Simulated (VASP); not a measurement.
A run of VASP 6.6.1:

File INCAR:

```
SYSTEM = Ti
PREC = Accurate ; ENCUT = 500
EDIFF = 1E-6 ; ISMEAR = 0
SIGMA = 0.1 ; LREAL = .False.
LASPH = .True. ; NELM = 120
ALGO = Normal ; ISIF = 2
LWAVE = .False. ; LCHARG = .True.
LELF = .True. ; LVHAR = .True.
NBANDS = 19 ; GGA_COMPAT = .False.
```

Contents of KPOINTS:

```
regular mesh
0
Gamma
  18 18 10
  0 0 0
```

The input POSCAR:

```
Ti
1.0
    2.8639733739      0.0000000000      0.0000000000
   -1.4319866870      2.4802736976      0.0000000000
    0.0000000000      0.0000000000      4.5347803211
Ti
2
Direct
    0.3333333333      0.6666666667      0.2500000000
    0.6666666667      0.3333333333      0.7500000000
```

Potentials or basis: VASP PAW LDA potentials, release 64 (Ti_sv).

Launch:

```console
$ cat potpaw_LDA.64/Ti_sv/POTCAR > POTCAR
$ mpirun -np 1 vasp_std > vasp.out
```

Hardware: 1 thread of Intel Xeon 8481C, on a shared host.

Question: Estimate the wall time of this run.

Answer: It took 3 min on 1 thread of Intel Xeon 8481C, with other jobs on the host, peak memory 0.21 GiB. Counts: scf iterations 13, k points 222.
